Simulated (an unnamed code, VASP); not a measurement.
# Two plane-wave programs on CaSe

```
Ca Se
1.0
     7.41676    0.00000    0.00000
     0.00000    7.41676    0.00000
     0.00000    0.00000    5.27727
Ca Se
1 1
Cartesian
  3.7084 3.7084 2.6386
  3.7084 3.7084 0.0000
```

Alike in both runs: functional PBE; k mesh 6 × 6 × 6; occupations gaussian, width 0.02 eV; no spin polarisation.

The unnamed code relaxed the structure, and its values are those at the end. VASP's run is a single point on that final structure, the one shown.

|  | VASP | unnamed code |
| --- | --- | --- |
| version | VASP 6.6.1 | unnamed code |
| potentials or method | VASP PAW PBE potentials, release 64 (Ca_sv, Se) | scalar-relativistic, plane waves, PAW |
| plane-wave cutoff (eV) | 520 | 420 |
| valence electrons in the cell | 16 | 26 |

```tsv
	VASP	unnamed code	unnamed code less VASP
gap on the k mesh at the Fermi level (eV)	2.09	2.10	+0.003
least direct gap on the mesh (eV)	2.10	2.10	+0.003
```

VASP's potentials hold 16 valence electrons a cell and the unnamed code's 26, so a difference there can come from the potentials and not from the codes.

Run times:

- unnamed code: 125 s of wall time on 1 thread of an Arm Neoverse V1, started by `dft run input.yaml --threads 1 --pin off --max-ram 2048MiB --backend cpu --events-out ev --progress --plain --runs-dir out`.

Each run was timed once on a host shared with other jobs, which can slow it. The unnamed code's time covers its whole relaxation, of 13 steps. The unnamed code was a development build.
